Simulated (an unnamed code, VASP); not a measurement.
Ce: VASP beside the unnamed code

INCAR

```
SYSTEM = Ce
PREC     = Accurate       ! precision mode
ENCUT    = 500            ! plane-wave cutoff, eV
EDIFF    = 1E-6           ! SCF threshold, eV
ISMEAR   = -1             ! smearing method
SIGMA    = 0.1            ! smearing width, eV
LREAL    = .False.        ! projectors in reciprocal space
LASPH    = .True.         ! aspherical terms in the spheres
NELM     = 200            ! most SCF steps
ALGO     = Normal         ! electronic algorithm
ISIF     = 2              ! what is computed and relaxed
LWAVE    = .False.        ! write WAVECAR
LCHARG   = .True.         ! write CHGCAR
LELF     = .True.         ! ELF
LVHAR    = .True.       
NBANDS   = 12             ! bands
GGA_COMPAT= .False.      
LMAXMIX  = 6              ! l up to which the mixer works
```

KPOINTS

```
regular mesh
0
Gamma
  6 6 6
  0 0 0
```

File POSCAR:

```
Ce
1.0
    0.0000000000      2.2649297842      2.2649297842
    2.2649297842      0.0000000000      2.2649297842
    2.2649297842      2.2649297842      0.0000000000
Ce
1
Direct
    0.0000000000      0.0000000000      0.0000000000
```

Input for the unnamed code:

```yaml
crystal:
  lattice:
    - [0.0, 2.2649297842, 2.2649297842]
    - [2.2649297842, 0.0, 2.2649297842]
    - [2.2649297842, 2.2649297842, 0.0]
  atoms:
    - { symbol: Ce, position: [0.0, 0.0, 0.0] }
hamiltonian:
  xc: lda
  pseudopotentials:
    kind: paw
    paw:
      Ce: "pseudopotentials/Ce.paw"
basis:
  ecutwfc: 420
  fft_grid_basis: typed
kpoints:
  mp_grid: { grid: [6, 6, 6], shift: [0, 0, 0] }
magnetization:
  spin_polarized: false
scf:
  occupations: { method: fermi_dirac, width: 0.1 }
  lower_state_search: "off"
output:
  stress: true
  write_density: true
  write_potential: true
  elf: true
  volumetric_format: npy
```

Alike in both runs: task single point; functional LDA; k mesh 6 × 6 × 6; occupations fermi-dirac, width 0.1 eV; no spin polarisation.

```csv
,VASP,unnamed code
version,VASP 6.6.1,unnamed code
potentials or method,"VASP PAW LDA potentials, release 64 (Ce), cutoff 500 eV","plane waves (420 eV) with PAW, scalar-relativistic"
valence electrons in the cell,12,12
```

|  | VASP | unnamed code | unnamed code less VASP |
| --- | --- | --- | --- |
| pressure (GPa) | -0.4 | 0.2 | +0.65 |

LDA's correlation is that of Perdew and Zunger in VASP and of Perdew and Wang (1992) in the unnamed code.

The k mesh is coarse, so the values compare programs but aren't converged. Spin-orbit coupling is off throughout.

How long it took:

- unnamed code: 0.53 s of wall time on 2 threads of an Arm Neoverse V1, started by `dft run input.yaml --threads 2 --pin off --max-ram 5120MiB --backend cpu --events-out ev --progress --plain --runs-dir out`.

Each run was timed once on a host shared with other jobs, which can slow it. A time includes anything else that the run computed. The unnamed code was a development build. These times show the scale of the cost.
